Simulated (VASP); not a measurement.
# AlCo in VASP: further runs

AlCo is run at these levels: PBE, LDA; tasks: single point.

Program: VASP 6.6.1. These are calculated values, not measurements. Logs are shortened: lines on timing, memory, paths and dates and some standing lists are left out, and cuts for length are marked.

### 1 The cell of the first run

Symmetry: P4/mmm, No. 123, tetragonal system. The conventional cell has a = 2.865 Å, b = 2.865 Å, c = 2.836 Å, α = 90.00°, β = 90.00°, γ = 90.00°. Within 3.3 Å of Al (site symmetry 4/mmm) lie 8 Co at 2.47 Å and 6 Al at 2.84 to 2.86 Å. Co (site symmetry 4/mmm) has 8 Al at 2.47 Å and 6 Co at 2.84 to 2.86 Å within 3.3 Å.

### 2 Single point, PBE, collinear spin, ferromagnetic start

INCAR reads:

```
PREC = Accurate ; ENCUT = 520
EDIFF = 1E-7 ; ISMEAR = 0
SIGMA = 0.1 ; LREAL = F
LASPH = T ; NELM = 150
ALGO = Fast ; ISIF = 2
LWAVE = F ; LCHARG = F
ISPIN = 2 ; MAGMOM = 0 0 3 3
LORBIT = 11 ; LMAXMIX = 4
GGA = PE ; NBANDS = 24
```

KPOINTS reads:

```
Automatic mesh
0
Gamma
  6 6 4
```

POSCAR reads:

```
AlCo
1.0
    2.8648744933      0.0000000000      0.0000000000
    0.0000000000      2.8648744933      0.0000000000
    0.0000000000      0.0000000000      5.6720570846
Al Co
2 2
Direct
    0.0000000000      0.0000000000      0.7499564314
    0.0000000000      0.0000000000      0.2500435686
    0.5000000000      0.5000000000      0.0000000000
    0.5000000000      0.5000000000      0.5000000000
```

Potentials or basis: VASP PAW PBE potentials, release 64 (Al, Co).

Launch:

```
$ cat potpaw_PBE.64/Al/POTCAR potpaw_PBE.64/Co/POTCAR > POTCAR
$ mpirun -np 1 vasp_std > vasp.out
```

OUTCAR:

```text
PREC = Accurate
   ENCUT = 520
   EDIFF = 1E-7
   ISMEAR = 0
   LREAL = F
   LASPH = T
   NELM = 150
   ISIF = 2
   ISPIN = 2
   LORBIT = 11
   GGA = PE

 ion  position               nearest neighbor table
   1  0.000  0.000  0.750-   4 2.47   4 2.47   4 2.47   4 2.47   3 2.47   3 2.47   3 2.47   3 2.47
                             2 2.84   2 2.84
   2  0.000  0.000  0.250-   4 2.47   4 2.47   4 2.47   4 2.47   3 2.47   3 2.47   3 2.47   3 2.47
                             1 2.84   1 2.84
   3  0.500  0.500  0.000-   1 2.47   2 2.47   1 2.47   2 2.47   1 2.47   2 2.47   1 2.47   2 2.47
                             4 2.84   4 2.84
   4  0.500  0.500  0.500-   1 2.47   2 2.47   1 2.47   2 2.47   1 2.47   2 2.47   1 2.47   2 2.47
                             3 2.84   3 2.84

  LATTYP: Found a simple tetragonal cell.
 ALAT       =     2.8648744933
 C/A-ratio  =     1.9798623283

  Lattice vectors:

 A1 = (   2.8648744933,   0.0000000000,   0.0000000000)
 A2 = (   0.0000000000,   2.8648744933,   0.0000000000)
 A3 = (   0.0000000000,   0.0000000000,   5.6720570846)

Analysis of symmetry for initial positions (statically):
=====================================================================
 Subroutine PRICEL returns:
 Original cell was already a primitive cell.

 Routine SETGRP: Setting up the symmetry group for a
 simple tetragonal supercell.

 Subroutine GETGRP returns: Found 16 space group operations
 (whereof 16 operations were pure point group operations)
 out of a pool of 16 trial point group operations.

The static configuration has the point symmetry D_4h.

Analysis of symmetry for dynamics (positions and initial velocities):
=====================================================================
 Subroutine PRICEL returns:
 Original cell was already a primitive cell.

 Routine SETGRP: Setting up the symmetry group for a
 simple tetragonal supercell.

 Subroutine GETGRP returns: Found 16 space group operations
 (whereof 16 operations were pure point group operations)
 out of a pool of 16 trial point group operations.

The dynamic configuration has the point symmetry D_4h.

Analysis of structural, dynamic, and magnetic symmetry:
=====================================================================
 Subroutine PRICEL returns:
 Original cell was already a primitive cell.

 Routine SETGRP: Setting up the symmetry group for a
 simple tetragonal supercell.

 Subroutine GETGRP returns: Found 16 space group operations
 (whereof 16 operations were pure point group operations)
[... 134 lines left out ...]
   IVDW    =     0    specifies the selected vdW correction
   LEPSILON=     F    determine dielectric tensor
   LRPA    =     F    only Hartree local field effects (RPA)
 spin polarized calculation
 RMM-DIIS sequential band-by-band and
 Gauss-broadening in eV      SIGMA  =   0.10
  energy-cutoff  :      520.00
  volume of cell :       46.55
 maximum number of plane-waves:      1278
 NGX is ok and might be reduce to    24
   NGX = 11   NGY = 11   NGZ = 21

 number of electron      24.0000005 magnetization       0.1071719

 Free energy of the ion-electron system (eV)
  ---------------------------------------------------
  ext. energy  EPLUGINS =         0.00000000
  ---------------------------------------------------
  free energy    TOTEN  =       -23.97495286 eV

  energy without entropy =      -23.96418981  energy(sigma->0) =      -23.96957133

 E-fermi :  10.5190     XC(G=0): -12.2378

 val. band max:       10.5045940824   @ k =   0.5000   0.0000   0.2500
 cond. band min:      10.5190746189   @ k =   0.3333   0.0000   0.0000
 fundamental gap:      0.0144805365
 Fermi energy:        10.5190110868

 spin component 1

 k-point     1 :       0.0000    0.0000    0.0000
  band No.  band energies     occupation
      1      -0.5327      1.00000
      2       3.8111      1.00000
      3       3.9295      1.00000
      4       7.5242      1.00000
      5       7.5488      1.00000
      6       8.1228      1.00000
[... 637 lines left out ...]
     23      22.9974      0.00000
     24      23.0024      0.00000

 [... further k-points ...]

 spin component 2

 k-point     1 :       0.0000    0.0000    0.0000
  band No.  band energies     occupation
      1      -0.5395      1.00000
      2       3.8024      1.00000
      3       3.9320      1.00000
      4       7.6130      1.00000
      5       7.6159      1.00000
      6       8.2293      1.00000
[... 637 lines left out ...]
     23      22.9902      0.00000
     24      22.9942      0.00000

 [... further k-points ...]

------------------------ aborting loop because EDIFF is reached ----------------------------------------

  FORCE on cell =-STRESS in cart. coord.  units (eV):
  Direction    XX          YY          ZZ          XY          YZ          ZX
  --------------------------------------------------------------------------------------
  -------------------------------------------------------------------------------------
  Total       -0.2561760     -0.2561760      0.1062767      0.0000000      0.0000000      0.0000000
  in kB       -8.8165199     -8.8165199      3.6576062      0.0000000      0.0000000      0.0000000
  external PRESSURE =      -4.6584779 kB  Pullay stress =       0.0000000 kB

 VOLUME and BASIS-vectors are now :
 -----------------------------------------------------------------------------
  energy-cutoff  :      520.00
  volume of cell :       46.55
      direct lattice vectors                 reciprocal lattice vectors
     2.864874493  0.000000000  0.000000000     0.349055431  0.000000000  0.000000000
     0.000000000  2.864874493  0.000000000     0.000000000  0.349055431  0.000000000
     0.000000000  0.000000000  5.672057085     0.000000000  0.000000000  0.176302880

 POSITION                                       TOTAL-FORCE (eV/Angst)
 -----------------------------------------------------------------------------------
      0.00000      0.00000      4.25380         0.000000     -0.000000      0.006872
      0.00000      0.00000      1.41826        -0.000000     -0.000000     -0.006872
      1.43244      1.43244      0.00000         0.000000      0.000000      0.000000
      1.43244      1.43244      2.83603         0.000000      0.000000      0.000000
 -----------------------------------------------------------------------------------
    total drift:                                0.000000     -0.000000     -0.000000

  FREE ENERGIE OF THE ION-ELECTRON SYSTEM (eV)
  ---------------------------------------------------
  free  energy   TOTEN  =       -23.9749528564 eV

  energy  without entropy=      -23.9641898094  energy(sigma->0) =      -23.96957133

 total charge

# of ion       s       p       d       tot
------------------------------------------
    1        0.394   0.427   0.000   0.821
    2        0.394   0.427   0.000   0.821
    3        0.431   0.500   7.508   8.439
    4        0.431   0.501   7.508   8.440
--------------------------------------------------
tot          1.650   1.855  15.015  18.520

 magnetization (x)

# of ion       s       p       d       tot
------------------------------------------
    1       -0.000  -0.001   0.000  -0.001
    2       -0.000  -0.001   0.000  -0.001
    3        0.000  -0.002   0.072   0.071
    4        0.000  -0.002   0.055   0.053
--------------------------------------------------
tot         -0.000  -0.005   0.127   0.121
```

OSZICAR:

```text
N       E                     dE             d eps       ncg     rms          rms(c)
DAV:   1     0.111137714046E+03    0.11114E+03   -0.10177E+04  2904   0.111E+03
DAV:   2    -0.200360413278E+02   -0.13117E+03   -0.12064E+03  2960   0.223E+02
DAV:   3    -0.257072791362E+02   -0.56712E+01   -0.55181E+01  3648   0.558E+01
[... 12 lines left out ...]
RMM:  16    -0.239749146492E+02   -0.42855E-04   -0.76851E-05  3539   0.589E-02    0.320E-02
RMM:  17    -0.239749468942E+02   -0.32245E-04   -0.61609E-05  3350   0.511E-02    0.125E-02
RMM:  18    -0.239749515691E+02   -0.46749E-05   -0.17358E-05  3491   0.244E-02    0.581E-03
RMM:  19    -0.239749527238E+02   -0.11546E-05   -0.47921E-06  3961   0.109E-02    0.453E-03
RMM:  20    -0.239749528854E+02   -0.16158E-06   -0.54444E-07  2833   0.380E-03    0.446E-03
RMM:  21    -0.239749528564E+02    0.28944E-07   -0.68222E-08  1749   0.176E-03
   1 F= -.23974953E+02 E0= -.23969571E+02  d E =-.107630E-01  mag=     0.1074
```

It took 1.7 min on 1 thread of Intel Xeon Platinum 8259CL at 2.50GHz (Skylake/Cascade Lake), shared host; peak memory 0.2 GiB.

Results:

| Property | Result |
| --- | --- |
| Free energy | -23.9750 eV |
| Pressure | -0.5 GPa |
| Largest force | 0.007 eV/Å |
| Net moment | 0.11 μB per cell |
| Site moments | Al -0.00; Co +0.07, +0.05 μB |
| Valence electrons inside the program's atomic spheres | Al 0.82; Co 8.44 |

Forces in eV/Å, atoms in the order of the input:
```
Al   0.000  0.000  0.007
Al   0.000  0.000 -0.007
Co   0.000  0.000  0.000
Co   0.000  0.000  0.000
```

Stress tensor (GPa, compression positive):
```
-0.88  0.00  0.00
 0.00 -0.88  0.00
 0.00  0.00  0.37
```

Caveat: the k points lie up to 0.37 Å⁻¹ apart.

### 3 Single point, LDA

This run uses another cell than the first one, of 11.60 Å³/atom.

INCAR reads:

```
SYSTEM = AlCo
PREC = Accurate
ENCUT = 520
EDIFF = 1E-6
ISMEAR = 0
SIGMA = 0.1
LREAL = .FALSE.
LASPH = .TRUE.
NELM = 100
ALGO = Fast
ISIF = 2
LWAVE = .FALSE.
LCHARG = .TRUE.
LELF = .TRUE.
LVHAR = .TRUE.
NBANDS = 20
```

KPOINTS reads:

```
Automatic mesh
0
G
  16 16 8
  0 0 0
```

POSCAR reads:

```
AlCo
1.0
    2.8520662309      0.0000000000      0.0000000000
    0.0000000000      2.8520662309      0.0000000000
    0.0000000000      0.0000000000      5.7035013965
Al Co
2 2
Direct
    0.0000000000      0.0000000000      0.7499989142
    0.0000000000      0.0000000000      0.2500010858
    0.5000000000      0.5000000000      0.0000000000
    0.5000000000      0.5000000000      0.5000000000
```

Potentials or basis: VASP PAW LDA potentials, release 64 (Al, Co).

Launch:

```
$ cat potpaw_LDA.64/Al/POTCAR potpaw_LDA.64/Co/POTCAR > POTCAR
$ mpirun -np 1 vasp_std > vasp.out
```

Run time: 3.6 min. Hardware: 1 thread of Intel Xeon Platinum 8259CL at 2.50GHz (Skylake/Cascade Lake), shared host; peak memory 0.29 GiB.

It converged, with:

```
Free energy            : -27.3244 eV
Pressure               : -10.8 GPa
Band gap on the k mesh : zero (bands 12 and 13 overlap by 0.71 eV)
```

Levels at points of the mesh, in eV from the Fermi level:
```csv
k point,band 10,band 11,band 12,band 13,band 14,band 15
"(0.00, 0.00, 0.00)",-0.80,-0.80,-0.69,0.15,5.93,5.93
"(0.50, 0.00, 0.00)",-1.47,-1.47,-0.69,-0.27,0.15,2.40
"(0.50, 0.50, 0.00)",-0.27,-0.24,-0.24,2.40,2.43,2.43
"(0.00, 0.00, 0.50)",-1.28,-0.75,-0.75,1.51,1.51,7.43
"(0.50, 0.00, 0.50)",-1.58,-1.10,-1.10,0.09,0.09,5.52
"(0.50, 0.50, 0.50)",-0.26,0.23,0.23,0.23,0.23,2.45
```

Caveat: the cell stands under tension; the run has no spin polarisation. Spin polarisation is off, so any magnetic state and its effect on volume and gap are missing.
